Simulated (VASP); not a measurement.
Set up this calculation in VASP 6.6.1, as the native input.

* Task: single point
* Functional: LDA
* Potentials or basis: VASP PAW LDA potentials, release 64 (Co, Si)
* Cutoff: 600 eV
* k mesh: 10 × 10 × 10
* Occupations: fermi-dirac, width 0.1 eV
* Spin: no spin polarisation
* Dipole correction: no
* Further INCAR settings: ALGO = Normal; EDIFF = 1e-06; NBANDS = 16

The structure of CoSi2 (fluorite type) lies in POSCAR:

```
CoSi2
1.0
    0.0000000000      2.6372520535      2.6372520535
    2.6372520535      0.0000000000      2.6372520535
    2.6372520535      2.6372520535      0.0000000000
Co Si
1 2
Direct
    0.0000000000      0.0000000000      0.0000000000
    0.2500000000      0.2500000000      0.2500000000
    0.7500000000      0.7500000000      0.7500000000
```

These files were run (other wordings do the same):

INCAR

```
  PREC = Accurate
  ENCUT = 600
  EDIFF = 1E-6
  ISMEAR = -1
  SIGMA = 0.1
  LREAL = F
  LASPH = T
  NELM = 120
  ALGO = Normal
  ISIF = 2
  LWAVE = F
  LCHARG = F
  GGA = CA
  NBANDS = 16
  GGA_COMPAT = F
```

KPOINTS

```
Automatic mesh
0
Gamma
  10 10 10
```

Potentials or basis: VASP PAW LDA potentials, release 64 (Co, Si).

Run with:

```sh
$ cat potpaw_LDA.64/Co/POTCAR potpaw_LDA.64/Si/POTCAR > POTCAR
$ mpirun -np 1 vasp_std > vasp.out
```

Results of the run:

The pressure is 0.2 GPa. The band gap on the k mesh is zero (an odd number of electrons rules out a gap without spin polarisation).

Caveat: an odd number of electrons without spin polarisation forces a metal; a magnetic or distorted state may lie lower.

It took 24 s on 1 thread of Intel Xeon 8481C (shared host), peak memory 0.17 GiB.
